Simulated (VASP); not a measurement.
## MoPd: single point with LDA

Crystal: MoPd.

```xyz
2
Lattice="2.7939 0.0000 0.0000 -1.3969 2.4196 0.0000 0.0000 0.0000 4.5664" Properties=species:S:1:pos:R:3 pbc="T T T"
Mo    1.3969    0.8065    2.2832
Pd    0.0000    1.6131    0.0000
```

```
Program                : VASP 6.6.1
Task                   : single point
Functional             : LDA
Potentials or basis    : VASP PAW LDA potentials, release 64 (Mo_sv, Pd)
Cutoff                 : 500 eV
k mesh                 : 18 × 18 × 10
Occupations            : gaussian, width 0.05 eV
Spin                   : no spin polarisation
Dipole correction      : no
Further INCAR settings : ALGO = Normal; EDIFF = 1e-06; NBANDS = 19
```

The pressure is -14.8 GPa and the band gap on the k mesh is zero (bands 12 and 13 overlap by 2.02 eV).

Stress tensor (GPa, compression positive):
```
-15.47   0.00   0.00
  0.00 -15.47   0.00
  0.00   0.00 -13.51
```

Levels at points of the mesh, in eV from the Fermi level:
```tsv
k point	band 8	band 9	band 10	band 11	band 12	band 13	band 14	band 15	band 16	band 17
(0.00, 0.00, 0.00)	-3.23	-2.48	-2.25	-2.25	-0.59	-0.59	0.72	2.20	2.20	8.62
(0.50, 0.00, 0.00)	-3.13	-2.27	-2.02	-1.11	-0.75	2.09	2.97	4.09	6.21	9.58
(0.00, 0.00, 0.50)	-3.33	-3.33	-2.46	-2.46	-1.86	-0.07	-0.07	2.16	2.16	12.84
(0.50, 0.00, 0.50)	-3.68	-2.55	-0.78	-0.71	0.84	1.30	2.26	3.56	4.10	8.28
```

It took 51 s on 1 thread of Intel(R) Xeon(R) Processor (Emerald Rapids) (shared host), peak memory 0.23 GiB.

Caveat: the cell stands under tension.
